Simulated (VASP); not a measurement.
**MnSe: single point with LDA+U**

MnSe:

```
CELL_PARAMETERS angstrom
0.00000 2.72000 2.72000
2.72000 0.00000 2.72000
2.72000 2.72000 0.00000
ATOMIC_POSITIONS crystal
Mn 0.00000 0.00000 0.00000
Se 0.50000 0.50000 0.50000
```

```json
{"Program": "VASP 6.6.1", "Task": "single point", "Functional": "LDA", "Potentials or basis": "VASP PAW LDA potentials, release 64 (Mn_pv, Se)", "Cutoff": "520 eV", "k mesh": "11 × 11 × 11", "Occupations": "fermi-dirac, width 0.1 eV", "Spin": "collinear spin, ferromagnetic start", "Starting moments": "[4.0, 0.0] μB", "Hubbard terms": "Mn d U = 2.0 eV"}
```

- Pressure: -4.3 GPa
- Net moment: 4.89 μB per cell
- Site moments: Mn +4.41; Se +0.12 μB
- Valence electrons inside the program's atomic spheres: Mn 11.31; Se 3.89

Levels at points of the mesh, in eV from the Fermi level:
Spin up:
```tsv
k point	band 10	band 11	band 12	band 13	band 14	band 15
(0.00, 0.00, 0.00)	-1.41	-1.41	-1.41	0.97	8.12	8.12
```
Spin down:
```
           k point  band 3  band 4  band 5  band 6  band 7  band 8  band 9  band 10  band 11  band 12
(0.00, 0.00, 0.00)  -46.15  -14.20   -1.15   -1.15   -1.15    0.65    0.65     0.65     0.71     0.71
```

Eigenvalues of the final occupation matrices:
```tsv
site	spin	trace	eigenvalues
site 1 d	1	4.64	0.92 0.92 0.92 0.93 0.93
site 1 d	2	0.30	0.03 0.03 0.03 0.10 0.10
```

Wall time 46 s on 1 thread of Intel(R) Xeon(R) Platinum 8559C (Emerald Rapids), on a shared host, peak memory 0.2 GiB.

Caveat: the cell stands under tension; a cell with one magnetic atom can't hold antiferromagnetic order, which such compounds often take. The state reached can hang on the start; a lower one may exist.
